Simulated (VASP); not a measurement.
# WS2 in VASP: notebook

WS2 is run at these levels: PBE, PBEsol; tasks: single point.

Program: VASP 6.6.1. These are calculated values, not measurements. Logs are shortened: lines on timing, memory, paths and dates and some standing lists are left out, and cuts for length are marked.

### Step 1. The cell of the first run

The cell holds a slab with vacuum, 3 atoms: a = 3.180 Å, b = 3.180 Å, c = 26.250 Å, α = 90.00°, β = 90.00°, γ = 120.00°.

### Step 2. Single point, PBE

File INCAR:

```
SYSTEM = WS2
ALGO     = Normal         ! electronic algorithm
DIPOL    = 0.5 0.5 0.500
EDIFF    = 1E-6           ! SCF threshold, eV
ENCUT    = 400            ! plane-wave cutoff, eV
GGA      = PE             ! functional
GGA_COMPAT= .False.      
IDIPOL   = 3            
ISIF     = 2              ! what is computed and relaxed
ISMEAR   = 0              ! smearing method
LASPH    = .True.         ! aspherical terms in the spheres
LCHARG   = .True.         ! write CHGCAR
LDIPOL   = .True.       
LELF     = .True.         ! ELF
LREAL    = .False.        ! projectors in reciprocal space
LVACPOTAV= .True.       
LVHAR    = .True.       
LWAVE    = .False.        ! write WAVECAR
NBANDS   = 20             ! bands
NELM     = 120            ! most SCF steps
NELMDL   = -8           
PREC     = Accurate       ! precision mode
SIGMA    = 0.05           ! smearing width, eV
```

File KPOINTS:

```
k-points
0
Gamma
  12 12 1
  0 0 0
```

File POSCAR:

```
WS2
1.0
    3.1800000000      0.0000000000      0.0000000000
   -1.5900000000      2.7539607840      0.0000000000
    0.0000000000      0.0000000000     26.2500000000
S W
2 1
Direct
    0.3333333333      0.6666666666      0.4404761905
    0.3333333333      0.6666666666      0.5595238095
    0.6666666667      0.3333333334      0.5000000000
```

Potentials or basis: VASP PAW PBE potentials, release 64 (S, W_sv).

The run is started by

```sh
$ cat potpaw_PBE.64/S/POTCAR potpaw_PBE.64/W_sv/POTCAR > POTCAR
$ mpirun -np 1 vasp_std > vasp.out
```

OUTCAR:

```text
SYSTEM = WS2
   EDIFF = 1E-6
   ENCUT = 400
   GGA = PE
   ISIF = 2
   ISMEAR = 0
   LASPH = .True.
   LREAL = .False.
   NELM = 120
   NELMDL = -8
   PREC = Accurate

 ion  position               nearest neighbor table
   1  0.333  0.667  0.440-   3 2.41   3 2.41   3 2.41
   2  0.333  0.667  0.560-   3 2.41   3 2.41   3 2.41
   3  0.667  0.333  0.500-   1 2.41   2 2.41   1 2.41   2 2.41   1 2.41   2 2.41

  LATTYP: Found a hexagonal cell.
 ALAT       =     3.1800000000
 C/A-ratio  =     8.2547169811

  Lattice vectors:

 A1 = (   3.1800000000,   0.0000000000,   0.0000000000)
 A2 = (  -1.5900000000,   2.7539607840,   0.0000000000)
 A3 = (   0.0000000000,   0.0000000000,  26.2500000000)

Analysis of symmetry for initial positions (statically):
=====================================================================
 Subroutine PRICEL returns:
 Original cell was already a primitive cell.

 Routine SETGRP: Setting up the symmetry group for a
 hexagonal supercell.

 Subroutine GETGRP returns: Found 12 space group operations
 (whereof 12 operations were pure point group operations)
 out of a pool of 24 trial point group operations.

The static configuration has the point symmetry D_3h.

Analysis of symmetry for dynamics (positions and initial velocities):
=====================================================================
 Subroutine PRICEL returns:
 Original cell was already a primitive cell.

 Routine SETGRP: Setting up the symmetry group for a
 hexagonal supercell.

 Subroutine GETGRP returns: Found 12 space group operations
 (whereof 12 operations were pure point group operations)
 out of a pool of 24 trial point group operations.

The dynamic configuration has the point symmetry D_3h.

 Subroutine INISYM returns: Found 12 space group operations
 (whereof 12 operations are pure point group operations),
 and found     1 'primitive' translations

----------------------------------------------------------------------------------------

                                     Primitive cell

  volume of cell :     229.8869

  direct lattice vectors                    reciprocal lattice vectors
     3.180000000  0.000000000  0.000000000     0.314465409  0.181556688  0.000000000
    -1.590000000  2.753960784  0.000000000     0.000000000  0.363113377  0.000000000
     0.000000000  0.000000000 26.250000000     0.000000000  0.000000000  0.038095238

  length of vectors
     3.180000000  3.180000000 26.250000000     0.363113377  0.363113377  0.038095238

  position of ions in fractional coordinates (direct lattice)
     0.333333333  0.666666667  0.440476191
     0.333333333  0.666666667  0.559523809
     0.666666667  0.333333333  0.500000000

  ion indices of the primitive-cell ions
   primitive index   ion index
                 1           1
                 2           2
                 3           3

----------------------------------------------------------------------------------------

 KPOINTS: k-points

Automatic generation of k-mesh.
 Grid dimensions read from file:
 generate k-points for:   12   12    1

 Generating k-lattice:

  Cartesian coordinates                     Fractional coordinates (reciprocal lattice)
     0.026205451  0.015129724  0.000000000     0.083333333  0.000000000  0.000000000
     0.000000000  0.030259448  0.000000000     0.000000000  0.083333333  0.000000000
     0.000000000  0.000000000  0.038095238     0.000000000  0.000000000  1.000000000

  Length of vectors
     0.030259448  0.030259448  0.038095238

  Shift w.r.t. Gamma in fractional coordinates (k-lattice)
     0.000000000  0.000000000  0.000000000

 Subroutine IBZKPT returns following result:
 ===========================================

 Found     19 irreducible k-points:

 Following reciprocal coordinates:
            Coordinates               Weight
  0.000000  0.000000  0.000000      1.000000
  0.083333  0.000000  0.000000      6.000000
  0.166667  0.000000  0.000000      6.000000
  0.250000  0.000000  0.000000      6.000000
  0.333333  0.000000  0.000000      6.000000
  0.416667  0.000000  0.000000      6.000000
[... 11 lines left out ...]
  0.333333  0.250000  0.000000     12.000000
  0.333333  0.333333  0.000000      2.000000
   k-points           NKPTS =     19   k-points in BZ     NKDIM =     19   number of bands    NBANDS=     20
   number of dos      NEDOS =    301   number of ions     NIONS =      3
   total plane-waves  NPLWV = 103680
   dimension x,y,z NGX =    24 NGY =   24 NGZ =  180
   dimension x,y,z NGXF=    48 NGYF=   48 NGZF=  360
   ions per type =               2   1
   NGX,Y,Z   is equivalent  to a cutoff of  12.55, 12.55, 11.40 a.u.
   NGXF,Y,Z  is equivalent  to a cutoff of  25.09, 25.09, 22.80 a.u.
 SYSTEM =  WS2
   PREC   = accura    normal or accurate (medium, high low for compatibility)
   ISTART =      0    job   : 0-new  1-cont  2-samecut
   ICHARG =      2    charge: 1-file 2-atom 10-const
   ISPIN  =      1    spin polarized calculation?
   LNONCOLLINEAR =      F non collinear calculations
   LSORBIT =      F    spin-orbit coupling
   LASPH  =      T    aspherical Exc in radial PAW
   ENCUT  =  400.0 eV  29.40 Ry    5.42 a.u.   5.19  5.19 42.81*2*pi/ulx,y,z
   NELM   =    120;   NELMIN=  2; NELMDL= -8     # of ELM steps
   EDIFF  = 0.1E-05   stopping-criterion for ELM
   LREAL  =      F    real-space projection
   EDIFFG = 0.1E-04   stopping-criterion for IOM
   NSW    =      0    number of steps for IOM
   IBRION =     -1    ionic relax: 0-MD 1-quasi-New 2-CG
   NFREE  =      0    steps in history (QN), initial steepest desc. (CG)
   ISIF   =      2    stress and relaxation
   ISYM   =      2    0-nonsym 1-usesym 2-fastsym
   POTIM  = 0.5000    time-step for ionic-motion
   TEBEG  =    0.0;   TEEND  =   0.0 temperature during run
   PSTRESS=    0.0 pullay stress
   NELECT =      26.0000    total number of electrons
   NUPDOWN=      -1.0000    fix difference up-down
   EMIN   =  10.00;   EMAX   =-10.00  energy-range for DOS
   EFERMI =   0.00;   METHOD = LEGACY
   ISMEAR =     0;   SIGMA  =   0.05  broadening in eV -4-tet -1-fermi 0-gaus
   EFERMI_NEDOS =   21; number of points for ismear=-14 and -15
   IALGO  =     38    algorithm
   IMIX   =      4    mixing-type and parameters
     AMIX     =   0.40;   BMIX     =  1.00
     AMIX_MAG =   1.60;   BMIX_MAG =  1.00
  volume/ion in A,a.u.               =      76.63       517.12
  Fermi-wavevector in a.u.,A,eV,Ry     =   0.791701  1.496098  8.528003  0.626791
  Thomas-Fermi vector in A             =   1.897293
   LORBIT       =      0    0 simple, 1 ext, 2 COOP (PROOUT), +10 PAW based schemes
   GGA     = PE    functional components
   LHFCALC =     F    Hartree Fock is set to
   AEXX    =    0.0000 exact exchange contribution
   IVDW    =     0    specifies the selected vdW correction
   LEPSILON=     F    determine dielectric tensor
   LRPA    =     F    only Hartree local field effects (RPA)
 non-spin polarized calculation
 Gauss-broadening in eV      SIGMA  =   0.05
  energy-cutoff  :      400.00
  volume of cell :      229.89
 maximum number of plane-waves:      4207
 NGX is ok and might be reduce to    24

 dipolmoment           0.000000      0.000000      0.000000 electrons x Angstroem

 number of electron      26.0000008 magnetization

 dipolmoment           0.000000      0.000000     -0.000000 electrons x Angstroem

 Free energy of the ion-electron system (eV)
  ---------------------------------------------------
  ext. energy  EPLUGINS =         0.00000000
  ---------------------------------------------------
  free energy    TOTEN  =       -23.67001391 eV

  energy without entropy =      -23.67001391  energy(sigma->0) =      -23.67001391

 E-fermi :  -2.3860     XC(G=0):  -2.9604

 val. band max:       -2.7925588355   @ k =   0.3333   0.3333   0.0000
 cond. band min:      -0.9754919745   @ k =   0.3333   0.3333   0.0000
 fundamental gap:      1.8170668610
 Fermi energy:        -2.3860169582

 k-point     1 :       0.0000    0.0000    0.0000
  band No.  band energies     occupation
      1     -76.8066      2.00000
      2     -41.0445      2.00000
      3     -40.8951      2.00000
      4     -40.8951      2.00000
      5     -17.5695      2.00000
      6     -15.9126      2.00000
[... 12 lines left out ...]
     19       2.5531      0.00000
     20       2.7958      0.00000

 k-point     2 :       0.0833    0.0000    0.0000
  band No.  band energies     occupation
      1     -76.8055      2.00000
      2     -41.0403      2.00000
      3     -40.9181      2.00000
      4     -40.9005      2.00000
      5     -17.4547      2.00000
      6     -15.8711      2.00000
[... 12 lines left out ...]
     19       2.6915      0.00000
     20       3.0712      0.00000

 k-point     3 :       0.1667    0.0000    0.0000
  band No.  band energies     occupation
      1     -76.8024      2.00000
      2     -41.0290      2.00000
      3     -40.9806      2.00000
      4     -40.9150      2.00000
      5     -17.1276      2.00000
      6     -15.7532      2.00000
[... 12 lines left out ...]
     19       3.0928      0.00000
     20       3.5545      0.00000

 k-point     4 :       0.2500    0.0000    0.0000
  band No.  band energies     occupation
      1     -76.7981      2.00000
      2     -41.0648      2.00000
      3     -41.0135      2.00000
      4     -40.9349      2.00000
      5     -16.6420      2.00000
      6     -15.5801      2.00000
[... 12 lines left out ...]
     19       3.7159      0.00000
     20       4.2153      0.00000

 k-point     5 :       0.3333    0.0000    0.0000
  band No.  band energies     occupation
      1     -76.7939      2.00000
      2     -41.1477      2.00000
      3     -40.9980      2.00000
      4     -40.9547      2.00000
      5     -16.0930      2.00000
      6     -15.3900      2.00000
[... 12 lines left out ...]
     19       4.4105      0.00000
     20       4.5149      0.00000

 k-point     6 :       0.4167    0.0000    0.0000
  band No.  band energies     occupation
      1     -76.7908      2.00000
      2     -41.2077      2.00000
      3     -40.9866      2.00000
      4     -40.9691      2.00000
      5     -15.6304      2.00000
      6     -15.2372      2.00000
[... 12 lines left out ...]
     19       4.7708      0.00000
     20       4.8533      0.00000

 k-point     7 :       0.5000    0.0000    0.0000
  band No.  band energies     occupation
      1     -76.7897      2.00000
      2     -41.2295      2.00000
      3     -40.9824      2.00000
      4     -40.9743      2.00000
      5     -15.4427      2.00000
      6     -15.1779      2.00000
[... 12 lines left out ...]
     19       4.8898      0.00000
     20       5.1219      0.00000
[... 162 lines left out ...]
 k-point    15 :       0.3333    0.1667    0.0000
  band No.  band energies     occupation
      1     -76.7897      2.00000
      2     -41.1879      2.00000
      3     -41.0176      2.00000
      4     -40.9825      2.00000
      5     -15.4656      2.00000
      6     -15.1589      2.00000
[... 12 lines left out ...]
     19       5.4378      0.00000
     20       5.6609      0.00000

 k-point    16 :       0.4167    0.1667    0.0000
  band No.  band energies     occupation
      1     -76.7887      2.00000
      2     -41.2023      2.00000
      3     -41.0267      2.00000
      4     -40.9788      2.00000
      5     -15.3005      2.00000
      6     -15.1017      2.00000
[... 12 lines left out ...]
     19       5.8234      0.00000
     20       6.3977      0.00000

 k-point    17 :       0.2500    0.2500    0.0000
  band No.  band energies     occupation
      1     -76.7897      2.00000
      2     -41.1681      2.00000
      3     -41.0379      2.00000
      4     -40.9825      2.00000
      5     -15.4731      2.00000
      6     -15.1525      2.00000
[... 12 lines left out ...]
     19       5.2443      0.00000
     20       5.6645      0.00000

 k-point    18 :       0.3333    0.2500    0.0000
  band No.  band energies     occupation
      1     -76.7881      2.00000
      2     -41.1721      2.00000
      3     -41.0715      2.00000
      4     -40.9768      2.00000
      5     -15.2183      2.00000
      6     -15.0550      2.00000
[... 12 lines left out ...]
     19       4.9724      0.00000
     20       6.3348      0.00000

 k-point    19 :       0.3333    0.3333    0.0000
  band No.  band energies     occupation
      1     -76.7875      2.00000
      2     -41.1456      2.00000
      3     -41.1120      2.00000
      4     -40.9747      2.00000
      5     -15.1257      2.00000
      6     -15.0136      2.00000
[... 12 lines left out ...]
     19       4.3099      0.00000
     20       6.5506      0.00000

------------------------ aborting loop because EDIFF is reached ----------------------------------------

  FORCE on cell =-STRESS in cart. coord.  units (eV):
  Direction    XX          YY          ZZ          XY          YZ          ZX
  --------------------------------------------------------------------------------------
  -------------------------------------------------------------------------------------
  Total        0.4710089      0.4710089      0.6854652      0.0000000      0.0000000      0.0000000
  in kB        3.2826571      3.2826571      4.7772923      0.0000000      0.0000000      0.0000000
  external PRESSURE =       3.7808688 kB  Pullay stress =       0.0000000 kB

 VOLUME and BASIS-vectors are now :
 -----------------------------------------------------------------------------
  energy-cutoff  :      400.00
  volume of cell :      229.89
      direct lattice vectors                 reciprocal lattice vectors
     3.180000000  0.000000000  0.000000000     0.314465409  0.181556688  0.000000000
    -1.590000000  2.753960784  0.000000000     0.000000000  0.363113377  0.000000000
     0.000000000  0.000000000 26.250000000     0.000000000  0.000000000  0.038095238

 POSITION                                       TOTAL-FORCE (eV/Angst)
 -----------------------------------------------------------------------------------
     -0.00000      1.83597     11.56250         0.000000      0.000000     -0.228058
     -0.00000      1.83597     14.68750         0.000000      0.000000      0.228058
      1.59000      0.91799     13.12500        -0.000000     -0.000000      0.000000
 -----------------------------------------------------------------------------------
    total drift:                                0.000000     -0.000000      0.000000

  FREE ENERGIE OF THE ION-ELECTRON SYSTEM (eV)
  ---------------------------------------------------
  free  energy   TOTEN  =       -23.6700139093 eV

  energy  without entropy=      -23.6700139093  energy(sigma->0) =      -23.67001391

 vacuum level on the upper side and lower side of the slab         2.902         2.902
```

It used 98 s of CPU time on 1 thread of Intel Xeon 8481C, with other jobs on the host.

What came out:

```
Free energy            : -23.6700 eV
Largest force          : 0.228 eV/Å
Band gap on the k mesh : 1.82 eV
```

Forces in eV/Å, atoms in the order of the input:
```
S    0.000  0.000 -0.228
S    0.000  0.000  0.228
W    0.000  0.000  0.000
```

Levels at points of the mesh, in eV from the valence-band top:
```csv
k point,band 11,band 12,band 13,band 14,band 15,band 16
"(0.00, 0.00, 0.00)",-1.64,-1.64,-0.03,2.90,2.90,3.07
"(0.50, 0.00, 0.00)",-2.13,-1.28,-0.93,2.86,3.32,4.08
```

Caveat: spin-orbit coupling is left out, which moves the levels of the heavy elements.

(Continued in part 2 of 2.)
